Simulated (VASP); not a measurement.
# Si (Fd-3m) in VASP: single point with r2SCAN+rVV10

Aim: the single point of Si with r2SCAN+rVV10.

Program: VASP 6.6.1. These are calculated values, not measurements. Logs are shortened: lines on timing, memory, paths and dates and some standing lists are left out, and cuts for length are marked.

### 1 The cell of the first run

The structure is cubic, space group Fd-3m (No. 227). The conventional cell has a = 5.436 Å, b = 5.436 Å, c = 5.436 Å, α = 90.00°, β = 90.00°, γ = 90.00°. Si (site symmetry -43m) has 4 Si at 2.35 Å within 3.1 Å.

### 2 Single point, r2SCAN+rVV10

Contents of POSCAR:

```
Si
1.0
    0.0000000000      2.7178145812      2.7178145812
    2.7178145812      0.0000000000      2.7178145812
    2.7178145812      2.7178145812      0.0000000000
Si
2
Direct
    0.5000000000      0.5000000000      0.5000000000
    0.7500000000      0.7500000000      0.7500000000
```

Contents of INCAR.step1:

```
SYSTEM = Si
ALGO = Normal
EDIFF = 1E-5
ENCUT = 550
GGA = PE
GGA_COMPAT = .False.
ISMEAR = 0
LASPH = .True.
LCHARG = .False.
LREAL = .False.
LWAVE = .True.
NBANDS = 11
NELM = 120
PREC = Accurate
SIGMA = 0.02
```

Contents of INCAR.step2:

```
SYSTEM = Si
ALGO = Normal
BPARAM = 11.95
CPARAM = 0.0093
EDIFF = 1E-6
ENCUT = 550
GGA_COMPAT = .False.
ISIF = 2
ISMEAR = 0
ISTART = 1
IVDW_NL = 2
LASPH = .True.
LCHARG = .True.
LELF = .True.
LMIXTAU = .True.
LREAL = .False.
LUSE_VDW = .True.
LVHAR = .True.
LWAVE = .False.
METAGGA = R2SCAN
NBANDS = 11
NELM = 120
PREC = Accurate
SIGMA = 0.02
```

Contents of KPOINTS:

```
k-points
0
Gamma
  10 10 10
  0 0 0
```

Potentials or basis: VASP PAW PBE potentials, release 64 (Si).

Run with:

```sh
$ cat potpaw_PBE.64/Si/POTCAR > POTCAR
$ cp INCAR.step1 INCAR
$ mpirun -np 1 vasp_std > vasp.out
$ cp INCAR.step2 INCAR
$ mpirun -np 1 vasp_std > vasp.out
```

OUTCAR:

```text
SYSTEM = Si
   BPARAM = 11.95
   EDIFF = 1E-6
   ENCUT = 550
   ISIF = 2
   ISMEAR = 0
   ISTART = 1
   IVDW_NL = 2
   LASPH = .True.
   LREAL = .False.
   METAGGA = R2SCAN
   NELM = 120
   PREC = Accurate

 ion  position               nearest neighbor table
   1  0.500  0.500  0.500-   2 2.35   2 2.35   2 2.35   2 2.35
   2  0.750  0.750  0.750-   1 2.35   1 2.35   1 2.35   1 2.35

  LATTYP: Found a face centered cubic cell.
 ALAT       =     5.4356291624

  Lattice vectors:

 A1 = (   0.0000000000,   2.7178145812,   2.7178145812)
 A2 = (   2.7178145812,   0.0000000000,   2.7178145812)
 A3 = (   2.7178145812,   2.7178145812,   0.0000000000)

Analysis of symmetry for initial positions (statically):
=====================================================================
 Subroutine PRICEL returns:
 Original cell was already a primitive cell.

 Routine SETGRP: Setting up the symmetry group for a
 face centered cubic supercell.

 Subroutine GETGRP returns: Found 48 space group operations
 (whereof 24 operations were pure point group operations)
 out of a pool of 48 trial point group operations.

The static configuration has the point symmetry T_d .
 The point group associated with its full space group is O_h .

Analysis of symmetry for dynamics (positions and initial velocities):
=====================================================================
 Subroutine PRICEL returns:
 Original cell was already a primitive cell.

 Routine SETGRP: Setting up the symmetry group for a
 face centered cubic supercell.

 Subroutine GETGRP returns: Found 48 space group operations
 (whereof 24 operations were pure point group operations)
 out of a pool of 48 trial point group operations.

The dynamic configuration has the point symmetry T_d .
 The point group associated with its full space group is O_h .

 Subroutine INISYM returns: Found 48 space group operations
 (whereof 24 operations are pure point group operations),
 and found     1 'primitive' translations

----------------------------------------------------------------------------------------

                                     Primitive cell

  volume of cell :      40.1504

  direct lattice vectors                    reciprocal lattice vectors
     0.000000000  2.717814581  2.717814581    -0.183971344  0.183971344  0.183971344
     2.717814581  0.000000000  2.717814581     0.183971344 -0.183971344  0.183971344
     2.717814581  2.717814581  0.000000000     0.183971344  0.183971344 -0.183971344

  length of vectors
[... 93 lines left out ...]
   NELECT =       8.0000    total number of electrons
   NUPDOWN=      -1.0000    fix difference up-down
   EMIN   =  10.00;   EMAX   =-10.00  energy-range for DOS
   EFERMI =   0.00;   METHOD = LEGACY
   ISMEAR =     0;   SIGMA  =   0.02  broadening in eV -4-tet -1-fermi 0-gaus
   EFERMI_NEDOS =   21; number of points for ismear=-14 and -15
   IALGO  =     38    algorithm
   IMIX   =      4    mixing-type and parameters
     AMIX     =   0.40;   BMIX     =  1.00
     AMIX_MAG =   1.60;   BMIX_MAG =  1.00
  volume/ion in A,a.u.               =      20.08       135.47
  Fermi-wavevector in a.u.,A,eV,Ry     =   0.956184  1.806927 12.439653  0.914289
  Thomas-Fermi vector in A             =   2.085090
   LORBIT       =      0    0 simple, 1 ext, 2 COOP (PROOUT), +10 PAW based schemes
   METAGGA = R2SCAN    functional components
   LHFCALC =     F    Hartree Fock is set to
   AEXX    =    0.0000 exact exchange contribution
   IVDW_NL    =     2    kernel type
   BPARAM     =11.9500
   IVDW    =     0    specifies the selected vdW correction
   LEPSILON=     F    determine dielectric tensor
   LRPA    =     F    only Hartree local field effects (RPA)
 non-spin polarized calculation
 Gauss-broadening in eV      SIGMA  =   0.02
  energy-cutoff  :      550.00
  volume of cell :       40.15
 maximum number of plane-waves:      1243
 NGX is ok and might be reduce to    30

 number of electron       8.0000001 magnetization

 Free energy of the ion-electron system (eV)
  ---------------------------------------------------
  ext. energy  EPLUGINS =         0.00000000
  ---------------------------------------------------
  free energy    TOTEN  =       -17.40379513 eV

  energy without entropy =      -17.40379513  energy(sigma->0) =      -17.40379513

 E-fermi :   5.8335     XC(G=0):  -9.8827

 val. band max:        5.7093121578   @ k =   0.0000   0.0000   0.0000
 cond. band min:       6.4592672840   @ k =   0.4000   0.4000   0.0000
 fundamental gap:      0.7499551262
 Fermi energy:         5.8334584758

 k-point     1 :       0.0000    0.0000    0.0000
  band No.  band energies     occupation
      1      -6.8083      2.00000
      2       5.7093      2.00000
      3       5.7093      2.00000
      4       5.7093      2.00000
      5       8.4578      0.00000
      6       8.4578      0.00000
      7       8.4578      0.00000
      8       9.6580      0.00000
      9      13.8283      0.00000
     10      13.8283      0.00000
     11      14.3116      0.00000
[... 309 lines left out ...]
 k-point    24 :       0.4000    0.3000    0.0000
  band No.  band energies     occupation
      1      -4.5331      2.00000
      2       0.0832      2.00000
      3       2.7129      2.00000
      4       3.1396      2.00000
      5       6.9405      0.00000
      6       8.1940      0.00000
      7      13.1603      0.00000
      8      13.2452      0.00000
      9      16.7628      0.00000
     10      17.2936      0.00000
     11      18.6362      0.00000

 [... further k-points ...]

------------------------ aborting loop because EDIFF is reached ----------------------------------------

  FORCE on cell =-STRESS in cart. coord.  units (eV):
  Direction    XX          YY          ZZ          XY          YZ          ZX
  --------------------------------------------------------------------------------------
  -------------------------------------------------------------------------------------
  Total       -0.0567163     -0.0567163     -0.0567163      0.0000000      0.0000000      0.0000000
  in kB       -2.2632331     -2.2632331     -2.2632331      0.0000000      0.0000000      0.0000000
  external PRESSURE =      -2.2632331 kB  Pullay stress =       0.0000000 kB

 VOLUME and BASIS-vectors are now :
 -----------------------------------------------------------------------------
  energy-cutoff  :      550.00
  volume of cell :       40.15
      direct lattice vectors                 reciprocal lattice vectors
     0.000000000  2.717814581  2.717814581    -0.183971344  0.183971344  0.183971344
     2.717814581  0.000000000  2.717814581     0.183971344 -0.183971344  0.183971344
     2.717814581  2.717814581  0.000000000     0.183971344  0.183971344 -0.183971344

 POSITION                                       TOTAL-FORCE (eV/Angst)
 -----------------------------------------------------------------------------------
      2.71781      2.71781      2.71781        -0.000000     -0.000000     -0.000000
      4.07672      4.07672      4.07672         0.000000      0.000000      0.000000
 -----------------------------------------------------------------------------------
    total drift:                                0.000000     -0.000000     -0.000000

  FREE ENERGIE OF THE ION-ELECTRON SYSTEM (eV)
  ---------------------------------------------------
  free  energy   TOTEN  =       -17.4037951280 eV

  energy  without entropy=      -17.4037951280  energy(sigma->0) =      -17.40379513
```

It took 2.9 min on 1 thread of Intel Xeon 8481C, shared host; peak memory 0.28 GiB.

Results:

| Property | Result |
| --- | --- |
| Free energy | -17.4038 eV |
| Pressure | -0.2 GPa |
| Band gap on the k mesh | 0.75 eV (least direct gap 2.75 eV) |

Caveat: the PAW data sets were made with another functional, which shifts forces and pressure a little. r2SCAN opens gaps a little over a GGA but as a rule still falls short of measured ones.
